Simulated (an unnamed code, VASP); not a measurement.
Two plane-wave programs on SrTiO3

The input INCAR:

```
PREC = Accurate ; ENCUT = 520
EDIFF = 1E-6 ; ISMEAR = -1
SIGMA = 0.02 ; LREAL = F
LASPH = T ; NELM = 60
ALGO = Normal ; ISIF = 2
LWAVE = F ; LCHARG = F
GGA = PE ; IBRION = 2
NSW = 80 ; EDIFFG = -0.02
KPAR = 4
```

KPOINTS

```
regular mesh
0
Gamma
  8 8 8
```

POSCAR

```
SrTiO3
1.0
   -2.7555000000      2.7555000000      3.8980000000
    2.7555000000     -2.7555000000      3.8980000000
    2.7555000000      2.7555000000     -3.8980000000
Sr Ti O
2 2 6
Direct
    0.7500000000      0.2500000000      0.5000000000
    0.2500000000      0.7500000000      0.5000000000
    0.0000000000      0.0000000000      0.0000000000
    0.5000000000      0.5000000000      0.0000000000
    0.2500000000      0.2500000000      0.0000000000
    0.7500000000      0.7500000000      0.0000000000
    0.7451000000      0.2451000000      0.9902000000
    0.2451000000      0.2549000000      0.5000000000
    0.2549000000      0.7549000000      0.0098000000
    0.7549000000      0.7451000000      0.5000000000
```

Input for the unnamed code:

```yaml
crystal:
  lattice:
    - [-2.7555, 2.7555, 3.898]
    - [2.7555, -2.7555, 3.898]
    - [2.7555, 2.7555, -3.898]
  atoms:
    - { symbol: Sr, position: [0.75, 0.25, 0.5] }
    - { symbol: Sr, position: [0.25, 0.75, 0.5] }
    - { symbol: Ti, position: [0.0, 0.0, 0.0] }
    - { symbol: Ti, position: [0.5, 0.5, 0.0] }
    - { symbol: O, position: [0.25, 0.25, 0.0] }
    - { symbol: O, position: [0.75, 0.75, 0.0] }
    - { symbol: O, position: [0.7451, 0.2451, 0.9902] }
    - { symbol: O, position: [0.2451, 0.2549, 0.5] }
    - { symbol: O, position: [0.2549, 0.7549, 0.0098] }
    - { symbol: O, position: [0.7549, 0.7451, 0.5] }
kpoints:
  mp_grid: { grid: [8, 8, 8] }
scf:
  occupations: { method: fermi_dirac, width: 0.02 }
hamiltonian:
  xc: pbe
  pseudopotentials: { kind: paw, frozen_core: stored }
output:
  forces: true
  stress: true
  populations: true
  efg: { quadrupole_moments_barn: { Sr: 0.305, Ti: 0.247, O: -0.02558 } }
relax:
  f_tol: 0.02
  max_steps: 60
```

Alike in both runs: task relaxation of the atoms; functional PBE; k mesh 8 × 8 × 8; occupations fermi-dirac, width 0.02 eV; no spin polarisation.

|  | VASP | unnamed code |
| --- | --- | --- |
| version | VASP 6.6.1 | unnamed code |
| potentials or method | VASP PAW PBE potentials, release 64 (Sr_sv, Ti_sv, O) | plane-wave PAW, scalar-relativistic |
| plane-wave cutoff (eV) | 520 | 420 |
| valence electrons in the cell | 80 | 80 |

|  | VASP | unnamed code | unnamed code less VASP |
| --- | --- | --- | --- |
| gap on the k mesh at the Fermi level, each at its own relaxed structure (eV) | 1.87 | 1.98 | +0.112 |

The unnamed code's warnings: stress scf threshold loose.

Noted on VASP's run: the relaxation stopped at its first step, so nothing moved.

How long it took:

|  | unnamed code | VASP |
| --- | --- | --- |
| wall time | 14 s | not given |
| run on | 4 threads | 4 cores (one MPI rank each) |
| processor | Intel Xeon 6975P-C (Granite Rapids) | AMD EPYC 7R43 (Zen 3) |
| launch command | `dft run input.yaml --threads 4 --pin off --max-ram 8192MiB --backend cpu --events-out ev --progress --plain --runs-dir out` | `mpirun -np 4 vasp_std > vasp.out` |

Each run was timed once on a host shared with other jobs, which can slow it. The unnamed code's time covers its whole relaxation, of 7 steps. The unnamed code was a development build. These times show the scale of the cost.
